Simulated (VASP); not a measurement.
Wanted: the native input for a VASP 6.6.1 run.

```yaml
Task: single point
Functional: HSE06
Potentials_or_basis: VASP PAW PBE potentials, release 64 (Te, W_sv)
Cutoff: 400 eV
k_mesh: 6 × 6 × 1
Occupations: gaussian, width 0.04 eV
Spin: no spin polarisation
Dipole_correction: yes
Grid_for_exact_exchange_PRECFOCK: Normal
Further_INCAR_settings: ALGO = Normal; EDIFF = 1e-06; NBANDS = 20
Share_of_exact_exchange: 0.25
Screening_parameter: 0.2079 1/Å
```

System: Te2W, a slab with vacuum.

```
CELL_PARAMETERS angstrom
3.40274 0.00000 0.00000
-1.70137 2.94686 0.00000
0.00000 0.00000 21.84000
ATOMIC_POSITIONS crystal
Te 0.66667 0.33333 0.34049
Te 0.66667 0.33333 0.50928
W 0.33333 0.66667 0.42486
```

These files were run (other wordings do the same):

POSCAR

```
Te2W
1.0
    3.4027435970      0.0000000000      0.0000000000
   -1.7013717985      2.9468623976      0.0000000000
    0.0000000000      0.0000000000     21.8400000000
Te W
2 1
Direct
    0.6666666667      0.3333333333      0.3404892874
    0.6666666667      0.3333333333      0.5092810701
    0.3333333333      0.6666666667      0.4248626070
```

INCAR.step1

```
SYSTEM = Te2W
  PREC = Accurate
  ENCUT = 400
  EDIFF = 1E-5
  ISMEAR = 0
  SIGMA = 0.04
  LREAL = .False.
  LASPH = .True.
  NELM = 120
  ALGO = Normal
  ISIF = 2
  LWAVE = .True.
  LCHARG = .False.
  LDIPOL = .True.
  IDIPOL = 3
  DIPOL = 0.5 0.5 0.425
  NBANDS = 20
  GGA = PE
  GGA_COMPAT = .False.
  NELMDL = -8
```

INCAR.step2

```
SYSTEM = Te2W
  PREC = Accurate
  ENCUT = 400
  EDIFF = 1E-6
  ISMEAR = 0
  SIGMA = 0.04
  LREAL = .False.
  LASPH = .True.
  NELM = 120
  ALGO = Normal
  ISIF = 2
  LWAVE = .False.
  LCHARG = .False.
  LDIPOL = .True.
  IDIPOL = 3
  DIPOL = 0.5 0.5 0.425
  GGA = PE
  LHFCALC = .True.
  HFSCREEN = 0.2079
  PRECFOCK = Normal
  NBANDS = 20
  ISTART = 1
  GGA_COMPAT = .False.
```

KPOINTS

```
Automatic mesh
0
Gamma
  6 6 1
  0 0 0
```

Potentials or basis: VASP PAW PBE potentials, release 64 (Te, W_sv).

Command:

```sh
$ cat potpaw_PBE.64/Te/POTCAR potpaw_PBE.64/W_sv/POTCAR > POTCAR
$ cp INCAR.step1 INCAR
$ mpirun -np 1 vasp_std > vasp.out
$ cp INCAR.step2 INCAR
$ mpirun -np 1 vasp_std > vasp.out
```

Results of the run:

The largest force is 0.086 eV/Å and the band gap on the k mesh is 1.70 eV (least direct gap 2.04 eV).

Caveat: the PAW data sets were made with another functional, which shifts forces and pressure a little; spin-orbit coupling is left out, which moves the levels of the heavy elements.

It took 17 min on 1 thread of AMD EPYC 7R43 64-Core Processor (Zen 3), on a shared host, peak memory 0.36 GiB.
